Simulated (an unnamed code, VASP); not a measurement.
# One calculation of Ga2GeO, two programs

Contents of INCAR:

```
PREC = Accurate
ENCUT = 600
EDIFF = 1E-7
ISMEAR = 0
SIGMA = 0.1
LREAL = False
LASPH = True
NELM = 80
ALGO = Normal
ISIF = 3
LWAVE = False
LCHARG = False
GGA = PE
IBRION = 2
NSW = 90
EDIFFG = -0.04
```

KPOINTS

```
regular mesh
0
Gamma
  6 6 4
```

The input POSCAR:

```
Ga2GeO
1.0
    3.5686943900      0.0000000000      0.0000000000
   -1.7843472000      3.0905800000      0.0000000000
    0.0000000000      0.0000000000      4.8036610000
Ga Ge O
2 1 1
Direct
    0.0000000000      0.0000000000      0.7504820200
    0.0000000000      0.0000000000      0.2495179800
    0.6666666700      0.3333333300      0.5000000000
    0.3333333300      0.6666666700      0.0000000000
```

Input for the unnamed code:

```yaml
crystal:
  lattice:
    - [3.56869439, 0.0, 0.0]
    - [-1.7843472, 3.09058, 0.0]
    - [0.0, 0.0, 4.803661]
  atoms:
    - { symbol: Ga, position: [0.0, 0.0, 0.75048202] }
    - { symbol: Ga, position: [0.0, 0.0, 0.24951798] }
    - { symbol: Ge, position: [0.66666667, 0.33333333, 0.5] }
    - { symbol: O, position: [0.33333333, 0.66666667, 0.0] }
basis:
  ecutwfc: 420
kpoints:
  mp_grid: { grid: [6, 6, 4] }
hamiltonian:
  xc: pbe
scf:
  occupations: { method: gaussian, width: 0.1 }
  lower_state_search: "off"
output:
  forces: true
  stress: true
  eigenvalues: true
relax:
  adjacent_minimum: "off"
  f_tol: 0.04
  max_steps: 70
  cell: { stress_tol: 0.4 }
```

Change from the starting cell: species swapped into the Co2SbTe type (P-6m2, No. 187).

Alike in both runs: task relaxation of cell and atoms; functional PBE; k mesh 6 × 6 × 4; occupations gaussian, width 0.1 eV; no spin polarisation.

|  | VASP | unnamed code |
| --- | --- | --- |
| version | VASP 6.6.1 | unnamed code |
| potentials or method | VASP PAW PBE potentials, release 64 (Ga_d, Ge_d, O), cutoff 600 eV | scalar-relativistic, plane waves, PAW |
| valence electrons in the cell | 46 | 46 |

|  | VASP | unnamed code | unnamed code less VASP |
| --- | --- | --- | --- |
| gap on the k mesh at the Fermi level, each at its own relaxed structure (eV) | none | none | - |
| relaxed volume (Å³/atom) | 15.42 | 15.57 | +0.156 |
| relaxed cell length with the largest relative difference (Å) | 6.653 | 6.837 | +0.1841 |

A gap of «none» marks a metal or a gap that the smearing closes.

Noted on VASP's run: the volume moved by over 15 %.

Time and hardware:

- unnamed code: 73 s of wall time on 1 thread of an Arm Neoverse V1, started by `dft run input.yaml --threads 1 --pin off --max-ram 2560MiB --backend cpu --events-out ev --progress --plain --runs-dir out`.

Each time is that of a single run on a host shared with other jobs, which can slow it. The unnamed code's time covers its whole relaxation, of 17 steps. The unnamed code was a development build.
